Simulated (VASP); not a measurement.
# CoSi (rocksalt type) (Fm-3m) in VASP: further runs

CoSi (rocksalt type) is run at these levels: LDA; tasks: single point.

Program: VASP 6.6.1. These are calculated values, not measurements. Logs are shortened: lines on timing, memory, paths and dates and some standing lists are left out, and cuts for length are marked.

## Step 1: The cell of the first run

It takes space group Fm-3m (No. 225, cubic). Conventional cell: a = 3.938 Å, b = 3.938 Å, c = 3.938 Å, α = 90.00°, β = 90.00°, γ = 90.00°. Within 2.6 Å of Co (site symmetry m-3m) lie 6 Si at 1.97 Å. Within 2.6 Å of Si (site symmetry m-3m) lie 6 Co at 1.97 Å.

## Step 2: Single point, LDA (7.64 Å³/atom)

Input file INCAR:

```
SYSTEM = CoSi
PREC = Accurate
ENCUT = 600
EDIFF = 1E-6
ISMEAR = -1
SIGMA = 0.1
LREAL = .False.
LASPH = .True.
NELM = 120
ALGO = Normal
ISIF = 2
LWAVE = .False.
LCHARG = .False.
GGA = CA
NBANDS = 14
GGA_COMPAT = .False.
```

Input file KPOINTS:

```
Automatic mesh
0
Gamma
  14 14 14
  0 0 0
```

Input file POSCAR:

```
CoSi
1.0
    0.0000000000      1.9691728820      1.9691728820
    1.9691728820      0.0000000000      1.9691728820
    1.9691728820      1.9691728820      0.0000000000
Co Si
1 1
Direct
    0.0000000000      0.0000000000      0.0000000000
    0.5000000000      0.5000000000      0.5000000000
```

Potentials or basis: VASP PAW LDA potentials, release 64 (Co, Si).

Started as:

```console
> cat potpaw_LDA.64/Co/POTCAR potpaw_LDA.64/Si/POTCAR > POTCAR
> mpirun -np 1 vasp_std > vasp.out
```

OUTCAR:

```text
SYSTEM = CoSi
   PREC = Accurate
   ENCUT = 600
   EDIFF = 1E-6
   ISMEAR = -1
   LREAL = .False.
   LASPH = .True.
   NELM = 120
   ISIF = 2
   GGA = CA

 ion  position               nearest neighbor table
   1  0.000  0.000  0.000-   2 1.97   2 1.97   2 1.97   2 1.97   2 1.97   2 1.97
   2  0.500  0.500  0.500-   1 1.97   1 1.97   1 1.97   1 1.97   1 1.97   1 1.97

  LATTYP: Found a face centered cubic cell.
 ALAT       =     3.9383457640

  Lattice vectors:

 A1 = (   0.0000000000,   1.9691728820,   1.9691728820)
 A2 = (   1.9691728820,   0.0000000000,   1.9691728820)
 A3 = (   1.9691728820,   1.9691728820,   0.0000000000)

Analysis of symmetry for initial positions (statically):
=====================================================================
 Subroutine PRICEL returns:
 Original cell was already a primitive cell.

 Routine SETGRP: Setting up the symmetry group for a
 face centered cubic supercell.

 Subroutine GETGRP returns: Found 48 space group operations
 (whereof 48 operations were pure point group operations)
 out of a pool of 48 trial point group operations.

The static configuration has the point symmetry O_h .

Analysis of symmetry for dynamics (positions and initial velocities):
=====================================================================
 Subroutine PRICEL returns:
 Original cell was already a primitive cell.

 Routine SETGRP: Setting up the symmetry group for a
 face centered cubic supercell.

 Subroutine GETGRP returns: Found 48 space group operations
 (whereof 48 operations were pure point group operations)
 out of a pool of 48 trial point group operations.

The dynamic configuration has the point symmetry O_h .

 Subroutine INISYM returns: Found 48 space group operations
 (whereof 48 operations are pure point group operations),
 and found     1 'primitive' translations

----------------------------------------------------------------------------------------

                                     Primitive cell

  volume of cell :      15.2715

  direct lattice vectors                    reciprocal lattice vectors
     0.000000000  1.969172882  1.969172882    -0.253913714  0.253913714  0.253913714
     1.969172882  0.000000000  1.969172882     0.253913714 -0.253913714  0.253913714
     1.969172882  1.969172882  0.000000000     0.253913714  0.253913714 -0.253913714

  length of vectors
     2.784830996  2.784830996  2.784830996     0.439791453  0.439791453  0.439791453

  position of ions in fractional coordinates (direct lattice)
     0.000000000  0.000000000  0.000000000
     0.500000000  0.500000000  0.500000000

  ion indices of the primitive-cell ions
   primitive index   ion index
                 1           1
                 2           2

----------------------------------------------------------------------------------------

 KPOINTS: Automatic mesh

Automatic generation of k-mesh.
 Grid dimensions read from file:
 generate k-points for:   14   14   14

 Generating k-lattice:

  Cartesian coordinates                     Fractional coordinates (reciprocal lattice)
    -0.018136694  0.018136694  0.018136694     0.071428571  0.000000000  0.000000000
     0.018136694 -0.018136694  0.018136694     0.000000000  0.071428571  0.000000000
     0.018136694  0.018136694 -0.018136694     0.000000000  0.000000000  0.071428571

  Length of vectors
     0.031413675  0.031413675  0.031413675

  Shift w.r.t. Gamma in fractional coordinates (k-lattice)
     0.000000000  0.000000000  0.000000000

 Subroutine IBZKPT returns following result:
 ===========================================

 Found    104 irreducible k-points:

 Following reciprocal coordinates:
            Coordinates               Weight
  0.000000  0.000000  0.000000      1.000000
  0.071429  0.000000  0.000000      8.000000
  0.142857  0.000000  0.000000      8.000000
  0.214286  0.000000  0.000000      8.000000
  0.285714  0.000000  0.000000      8.000000
  0.357143  0.000000  0.000000      8.000000
[... 16 lines left out ...]
  0.214286  0.142857  0.000000     24.000000
  0.285714  0.142857  0.000000     24.000000
 [... further k-points ...]
   k-points           NKPTS =    104   k-points in BZ     NKDIM =    104   number of bands    NBANDS=     14
   number of dos      NEDOS =    301   number of ions     NIONS =      2
   total plane-waves  NPLWV =  13824
   dimension x,y,z NGX =    24 NGY =   24 NGZ =   24
   dimension x,y,z NGXF=    48 NGYF=   48 NGZF=   48
   ions per type =               1   1
   NGX,Y,Z   is equivalent  to a cutoff of  14.33, 14.33, 14.33 a.u.
   NGXF,Y,Z  is equivalent  to a cutoff of  28.65, 28.65, 28.65 a.u.
 SYSTEM =  CoSi
   PREC   = accura    normal or accurate (medium, high low for compatibility)
   ISTART =      0    job   : 0-new  1-cont  2-samecut
   ICHARG =      2    charge: 1-file 2-atom 10-const
   ISPIN  =      1    spin polarized calculation?
   LNONCOLLINEAR =      F non collinear calculations
   LSORBIT =      F    spin-orbit coupling
   LASPH  =      T    aspherical Exc in radial PAW
   ENCUT  =  600.0 eV  44.10 Ry    6.64 a.u.   5.56  5.56  5.56*2*pi/ulx,y,z
   NELM   =    120;   NELMIN=  2; NELMDL= -5     # of ELM steps
   EDIFF  = 0.1E-05   stopping-criterion for ELM
   LREAL  =      F    real-space projection
   EDIFFG = 0.1E-04   stopping-criterion for IOM
   NSW    =      0    number of steps for IOM
   IBRION =     -1    ionic relax: 0-MD 1-quasi-New 2-CG
   NFREE  =      0    steps in history (QN), initial steepest desc. (CG)
   ISIF   =      2    stress and relaxation
   ISYM   =      2    0-nonsym 1-usesym 2-fastsym
   POTIM  = 0.5000    time-step for ionic-motion
   TEBEG  =    0.0;   TEEND  =   0.0 temperature during run
   PSTRESS=    0.0 pullay stress
   NELECT =      13.0000    total number of electrons
   NUPDOWN=      -1.0000    fix difference up-down
   EMIN   =  10.00;   EMAX   =-10.00  energy-range for DOS
   EFERMI =   0.00;   METHOD = LEGACY
   ISMEAR =    -1;   SIGMA  =   0.10  broadening in eV -4-tet -1-fermi 0-gaus
   EFERMI_NEDOS =   21; number of points for ismear=-14 and -15
   IALGO  =     38    algorithm
   IMIX   =      4    mixing-type and parameters
     AMIX     =   0.40;   BMIX     =  1.00
     AMIX_MAG =   1.60;   BMIX_MAG =  1.00
  volume/ion in A,a.u.               =       7.64        51.53
  Fermi-wavevector in a.u.,A,eV,Ry     =   1.551537  2.931980 32.752852  2.407267
  Thomas-Fermi vector in A             =   2.656042
   LORBIT       =      0    0 simple, 1 ext, 2 COOP (PROOUT), +10 PAW based schemes
   GGA     = CA    functional components
   LHFCALC =     F    Hartree Fock is set to
   AEXX    =    0.0000 exact exchange contribution
   IVDW    =     0    specifies the selected vdW correction
   LEPSILON=     F    determine dielectric tensor
   LRPA    =     F    only Hartree local field effects (RPA)
 non-spin polarized calculation
  energy-cutoff  :      600.00
  volume of cell :       15.27
 maximum number of plane-waves:       532
 NGX is ok and might be reduce to    24

 number of electron      13.0000002 magnetization

 Free energy of the ion-electron system (eV)
  ---------------------------------------------------
  ext. energy  EPLUGINS =         0.00000000
  ---------------------------------------------------
  free energy    TOTEN  =       -10.13719165 eV

  energy without entropy =      -10.11281615  energy(sigma->0) =      -10.12500390

 E-fermi :  18.8870     XC(G=0): -14.8550

 val. band max:       18.8846743198   @ k =  -0.4286   0.5000   0.0714
 cond. band min:      18.8989138454   @ k =   0.4286   0.0714   0.0000
 fundamental gap:      0.0142395256
 Fermi energy:        18.8870343557

 k-point     1 :       0.0000    0.0000    0.0000
  band No.  band energies     occupation
      1       1.9734      2.00000
      2      14.1697      2.00000
      3      14.1697      2.00000
      4      14.1697      2.00000
      5      14.6125      2.00000
      6      14.6125      2.00000
      7      26.1830      0.00000
      8      26.1830      0.00000
      9      26.1830      0.00000
     10      31.0244      0.00000
     11      32.2819      0.00000
     12      32.2819      0.00000
     13      32.2819      0.00000
     14      38.9522      0.00000

 k-point     2 :       0.0714    0.0000    0.0000
  band No.  band energies     occupation
      1       2.1277      2.00000
      2      14.0340      2.00000
      3      14.2136      2.00000
      4      14.2136      2.00000
      5      14.5767      2.00000
      6      14.5767      2.00000
      7      25.5992      0.00000
      8      26.2888      0.00000
      9      26.2888      0.00000
     10      30.2881      0.00000
     11      32.3221      0.00000
     12      32.3221      0.00000
     13      33.4930      0.00000
     14      37.8162      0.00000

 k-point     3 :       0.1429    0.0000    0.0000
  band No.  band energies     occupation
      1       2.5856      2.00000
      2      13.6414      2.00000
      3      14.1508      2.00000
      4      14.1508      2.00000
      5      14.6813      2.00000
      6      14.6813      2.00000
      7      24.1578      0.00000
      8      26.5537      0.00000
      9      26.5537      0.00000
     10      29.6085      0.00000
     11      32.3360      0.00000
     12      32.3360      0.00000
     13      35.1599      0.00000
     14      36.3095      0.00000
[... 324 lines left out ...]
 k-point    23 :       0.2143    0.1429    0.0000
  band No.  band energies     occupation
      1       3.3259      2.00000
      2      13.2574      2.00000
      3      13.5607      2.00000
      4      14.3929      2.00000
      5      14.6690      2.00000
      6      15.0558      2.00000
      7      23.7364      0.00000
      8      24.5463      0.00000
      9      27.1182      0.00000
     10      28.9904      0.00000
     11      30.6197      0.00000
     12      33.3522      0.00000
     13      33.3997      0.00000
     14      37.9718      0.00000

 k-point    24 :       0.2857    0.1429    0.0000
  band No.  band energies     occupation
      1       4.1391      2.00000
      2      12.6723      2.00000
      3      13.2077      2.00000
      4      14.1529      2.00000
      5      15.0694      2.00000
      6      15.5376      2.00000
      7      21.9839      0.00000
      8      24.2320      0.00000
      9      27.5098      0.00000
     10      28.6484      0.00000
     11      29.8822      0.00000
     12      33.4679      0.00000
     13      33.4944      0.00000
     14      38.7239      0.00000

 [... further k-points ...]

------------------------ aborting loop because EDIFF is reached ----------------------------------------

  FORCE on cell =-STRESS in cart. coord.  units (eV):
  Direction    XX          YY          ZZ          XY          YZ          ZX
  --------------------------------------------------------------------------------------
  -------------------------------------------------------------------------------------
  Total       21.0718460     21.0718460     21.0718460     -0.0000000      0.0000000      0.0000000
  in kB     2210.7092656   2210.7092656   2210.7092656     -0.0000000      0.0000000      0.0000000
  external PRESSURE =    2210.7092656 kB  Pullay stress =       0.0000000 kB

 VOLUME and BASIS-vectors are now :
 -----------------------------------------------------------------------------
  energy-cutoff  :      600.00
  volume of cell :       15.27
      direct lattice vectors                 reciprocal lattice vectors
     0.000000000  1.969172882  1.969172882    -0.253913714  0.253913714  0.253913714
     1.969172882  0.000000000  1.969172882     0.253913714 -0.253913714  0.253913714
     1.969172882  1.969172882  0.000000000     0.253913714  0.253913714 -0.253913714

 POSITION                                       TOTAL-FORCE (eV/Angst)
 -----------------------------------------------------------------------------------
      0.00000      0.00000      0.00000         0.000000     -0.000000      0.000000
      1.96917      1.96917      1.96917        -0.000000      0.000000     -0.000000
 -----------------------------------------------------------------------------------
    total drift:                                0.000000     -0.000000     -0.000000

  FREE ENERGIE OF THE ION-ELECTRON SYSTEM (eV)
  ---------------------------------------------------
  free  energy   TOTEN  =       -10.1371916527 eV

  energy  without entropy=      -10.1128161531  energy(sigma->0) =      -10.12500390
```

Wall time 39 s (1 thread of AMD EPYC 7R43 (Zen 3), shared host); peak memory 0.12 GiB.

Results:

| Property | Result |
| --- | --- |
| Free energy | -10.1372 eV |
| Pressure | 221.1 GPa |
| Band gap on the k mesh | zero (an odd number of electrons rules out a gap without spin polarisation) |

Levels at points of the mesh, in eV from the Fermi level:
```csv
k point,band 3,band 4,band 5,band 6,band 7,band 8,band 9,band 10
"(0.00, 0.00, 0.00)",-4.72,-4.72,-4.27,-4.27,7.30,7.30,7.30,12.14
"(0.50, 0.00, 0.00)",-5.79,-5.79,-2.26,-2.26,-0.43,7.69,7.69,8.57
"(0.50, 0.50, 0.00)",-7.25,-3.26,-1.75,-1.75,0.05,0.05,0.48,8.82
```

Caveat: the cell stands under pressure; an odd number of electrons without spin polarisation forces a metal; a magnetic or distorted state may lie lower.

## Step 3: Single point, LDA (8.59 Å³/atom)

This run uses another cell than the first one, of 8.59 Å³/atom.

Input file INCAR:

```
PREC = Accurate
ENCUT = 600
EDIFF = 1E-6
ISMEAR = -1
SIGMA = 0.1
LREAL = F
LASPH = T
NELM = 120
ALGO = Normal
ISIF = 2
LWAVE = F
LCHARG = T
GGA = CA
LELF = T
LVHAR = T
NBANDS = 14
GGA_COMPAT = F
```

Input file KPOINTS:

```
Automatic mesh
0
Gamma
  14 14 14
```

Input file POSCAR:

```
CoSi
1.0
    0.0000000000      2.0480223283      2.0480223283
    2.0480223283      0.0000000000      2.0480223283
    2.0480223283      2.0480223283      0.0000000000
Co Si
1 1
Direct
    0.0000000000      0.0000000000      0.0000000000
    0.5000000000      0.5000000000      0.5000000000
```

Potentials or basis: VASP PAW LDA potentials, release 64 (Co, Si).

Started as:

```console
> cat potpaw_LDA.64/Co/POTCAR potpaw_LDA.64/Si/POTCAR > POTCAR
> mpirun -np 1 vasp_std > vasp.out
```

Run time: 42 s. Hardware: 1 thread of AMD EPYC 7R43 (Zen 3), shared host; peak memory 0.12 GiB.

The run converged. Its results:

| Item | Value |
| --- | --- |
| Free energy | -12.1673 eV |
| Pressure | 127.2 GPa |
| Band gap on the k mesh | zero (an odd number of electrons rules out a gap without spin polarisation) |

Levels at points of the mesh, in eV from the Fermi level:
```
           k point  band 4  band 5  band 6  band 7  band 8  band 9
(0.00, 0.00, 0.00)   -3.84   -3.53   -3.53    6.49    6.49    6.49
(0.50, 0.00, 0.00)   -4.96   -1.83   -1.83   -0.38    7.51    7.51
(0.50, 0.50, 0.00)   -2.68   -1.40   -1.40    0.03    0.03    0.40
```

Caveat: the cell stands under pressure; an odd number of electrons without spin polarisation forces a metal; a magnetic or distorted state may lie lower. Spin polarisation is off, so any magnetic state and its effect on volume and gap are missing.

## Step 4: Single point, LDA (9.54 Å³/atom)

This run uses another cell than the first one, of 9.54 Å³/atom.

Input file INCAR:

```
PREC     = Accurate       # precision mode
ENCUT    = 600            # plane-wave cutoff, eV
EDIFF    = 1E-6           # SCF threshold, eV
ISMEAR   = -1             # smearing method
SIGMA    = 0.1            # smearing width, eV
LREAL    = False          # projectors in reciprocal space
LASPH    = True           # aspherical terms in the spheres
NELM     = 120            # most SCF steps
ALGO     = Normal         # electronic algorithm
ISIF     = 2              # what is computed and relaxed
LWAVE    = False          # write WAVECAR
LCHARG   = False          # write CHGCAR
NBANDS   = 14             # bands
GGA_COMPAT= False
```

Input file KPOINTS:

```
regular mesh
0
Gamma
  14 14 14
```

Input file POSCAR:

```
CoSi
1.0
    0.0000000000      2.1212271838      2.1212271838
    2.1212271838      0.0000000000      2.1212271838
    2.1212271838      2.1212271838      0.0000000000
Co Si
1 1
Direct
    0.0000000000      0.0000000000      0.0000000000
    0.5000000000      0.5000000000      0.5000000000
```

Started as:

```console
> cat potpaw_LDA.64/Co/POTCAR potpaw_LDA.64/Si/POTCAR > POTCAR
> mpirun -np 1 vasp_std > vasp.out
```

Wall time 46 s (1 thread of AMD EPYC 7R43 (Zen 3), shared host); peak memory 0.12 GiB.

It converged, with:

| Quantity | Value |
| --- | --- |
| Free energy | -13.3118 eV |
| Pressure | 69.2 GPa |
| Band gap on the k mesh | zero (an odd number of electrons rules out a gap without spin polarisation) |

Levels at points of the mesh, in eV from the Fermi level:
| k point | band 3 | band 4 | band 5 | band 6 | band 7 | band 8 | band 9 | band 10 |
| --- | --- | --- | --- | --- | --- | --- | --- | --- |
| (0.00, 0.00, 0.00) | -3.18 | -3.18 | -2.97 | -2.97 | 5.83 | 5.83 | 5.83 | 12.17 |
| (0.50, 0.00, 0.00) | -4.31 | -4.31 | -1.51 | -1.51 | -0.33 | 7.33 | 7.33 | 7.92 |
| (0.50, 0.50, 0.00) | -5.00 | -2.26 | -1.14 | -1.14 | 0.03 | 0.03 | 0.34 | 7.25 |

Caveat: the cell stands under pressure; an odd number of electrons without spin polarisation forces a metal; a magnetic or distorted state may lie lower. Spin polarisation is off, so any magnetic state and its effect on volume and gap are missing.

## Step 5: The runs side by side

```csv
cell,gap on the mesh (eV),pressure (GPa)
"a = 2.785 Å, angles 60.0°, 2 atoms",none,221.1
"a = 2.896 Å, angles 60.0°, 2 atoms",none,127.2
"a = 3.000 Å, angles 60.0°, 2 atoms",none,69.2
```

Alike in all rows: task single point; level LDA; potentials or basis VASP PAW LDA potentials, release 64 (Co, Si); no spin polarisation; k mesh 14 × 14 × 14; cutoff (eV) 600; smearing fermi-dirac 0.1 eV.

Caveats: the cell stands under pressure; an odd number of electrons without spin polarisation forces a metal; a magnetic or distorted state may lie lower.

Absolute energies hang on the potentials; compare differences alone.

The gap in the log of VASP goes by the Fermi energy; the results here count the filled bands.